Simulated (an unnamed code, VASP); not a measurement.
As: VASP beside the unnamed code

The input INCAR:

```
SYSTEM = As
ALGO = Normal ; DIPOL = 0.5 0.5 0.336
EDIFF = 1E-6 ; ENCUT = 520
GGA = PE ; GGA_COMPAT = .FALSE.
IDIPOL = 3 ; ISIF = 2
ISMEAR = -1 ; LASPH = .TRUE.
LCHARG = .TRUE. ; LDIPOL = .TRUE.
LORBIT = 11 ; LORBMOM = .TRUE.
LREAL = .FALSE. ; LSORBIT = .TRUE.
LVACPOTAV = .TRUE. ; LVHAR = .TRUE.
LWAVE = .FALSE. ; MAGMOM = 0 0 0 0 0 0 0 0 0 0 0 0
NBANDS = 34 ; NELM = 150
PREC = Accurate ; SIGMA = 0.02
```

Contents of KPOINTS:

```
k-points
0
G
  4 4 1
  0 0 0
```

File POSCAR:

```
As
1.0
    4.8073445447      0.0000000000      0.0000000000
    0.0000000000      3.6338992125      0.0000000000
    0.0000000000      0.0000000000     28.2703730404
As
4
Direct
    0.0760356201      0.0000000000      0.3777315117
    0.4239643799      0.5000000000      0.3777315117
    0.5760356201      0.5000000000      0.2943501751
    0.9239643799      0.0000000000      0.2943501751
```

Input for the unnamed code:

```yaml
crystal:
  lattice:
    - [4.8073445447, 0.0, 0.0]
    - [0.0, 3.6338992125, 0.0]
    - [0.0, 0.0, 28.2703730404]
  atoms:
    - { symbol: As, position: [0.0760356201, 0.0, 0.3777315117] }
    - { symbol: As, position: [0.4239643799, 0.5, 0.3777315117] }
    - { symbol: As, position: [0.5760356201, 0.5, 0.2943501751] }
    - { symbol: As, position: [0.9239643799, 0.0, 0.2943501751] }
  periodic: [true, true, false]
kpoints:
  mp_grid: { grid: [4, 4, 1] }
hamiltonian:
  xc: pbe
scf:
  occupations: { method: fermi_dirac, width: 0.02 }
  n_extra_bands: 32
magnetization:
  noncollinear: true
  spin_orbit: true
output:
  optics: { e_range: [0, 12], de: 0.05, sigma: 0.1, bands: scf }
  write_density: true
  write_potential: true
  elf: true
  volumetric_format: npy
```

Alike in both runs: task single point; functional PBE; k mesh 4 × 4 × 1; occupations fermi-dirac, width 0.02 eV; non-collinear spin, spin-orbit coupling.

```csv
,VASP,unnamed code
version,VASP 6.6.1,unnamed code
potentials or method,"VASP PAW PBE potentials, release 64 (As)","plane waves, PAW"
plane-wave cutoff (eV),520,420
valence electrons in the cell,20,60
```

|  | VASP | unnamed code | unnamed code less VASP |
| --- | --- | --- | --- |
| net moment per atom (μB) | 0.00 | 0.00 | 0.000 |

VASP's potentials hold 20 valence electrons a cell and the unnamed code's 60, so a difference there can come from the potentials and not from the codes. The unnamed code's warnings: optics gap not shown off mesh, xc potential rough in thin density.

The k mesh is coarse, so the values compare programs but aren't converged.

Cost of the runs:

- unnamed code: 58 s of wall time on 1 NVIDIA H100 GPU, with 2 threads of an AMD EPYC 7R13 (Zen 3).

Each run was timed once on a shared host, so it is rough. A time includes anything else that the run computed. The unnamed code was a development build. These times show the scale of the cost.
